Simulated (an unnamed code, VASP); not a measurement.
# Two plane-wave programs on Ga2BSb3

```
CELL_PARAMETERS angstrom
3.39672 0.00000 0.00000
0.00000 3.39672 0.00000
0.00000 0.00000 12.90769
ATOMIC_POSITIONS crystal
Ga 0.50000 0.50000 0.84166
Ga 0.50000 0.50000 0.15834
B 0.00000 0.00000 0.50000
Sb 0.00000 0.00000 0.00000
Sb 0.00000 0.00000 0.33356
Sb 0.00000 0.00000 0.66644
```

Alike in both runs: functional PBE; k mesh 4 × 4 × 2; occupations gaussian, width 0.1 eV; no spin polarisation.

The unnamed code relaxed the structure, and its values are those at the end. VASP's run is a single point on that final structure, the one shown.

|  | VASP | unnamed code |
| --- | --- | --- |
| version | VASP 6.6.1 | unnamed code |
| potentials or method | VASP PAW PBE potentials, release 64 (Ga_d, B, Sb) | scalar-relativistic, plane waves, PAW |
| plane-wave cutoff (eV) | 520 | 420 |
| valence electrons in the cell | 44 | 74 |

```tsv
	VASP	unnamed code	unnamed code less VASP
gap on the k mesh at the Fermi level (eV)	none	none	-
pressure (GPa)	0.1	0.0	-0.12
rms of the force components (eV/Å)	0.028	0.006	-0.0218
```

A gap of «none» marks a metal or a gap that the smearing closes. VASP's potentials hold 44 valence electrons a cell and the unnamed code's 74, so a difference there can come from the potentials and not from the codes.

The k mesh is coarse, so the values compare programs but aren't converged. Spin-orbit coupling is off throughout.

Run times:

- unnamed code: 280 s of wall time on 1 thread of an Intel Xeon at 2.7 GHz, started by `dft run input.yaml --threads 1 --pin off --max-ram 2560MiB --backend cpu --events-out ev --progress --plain --runs-dir out`.

Each run was timed once on a host shared with other jobs, which can slow it. The unnamed code's time covers its whole relaxation, of 27 steps. The unnamed code was a development build. These times show the scale of the cost.
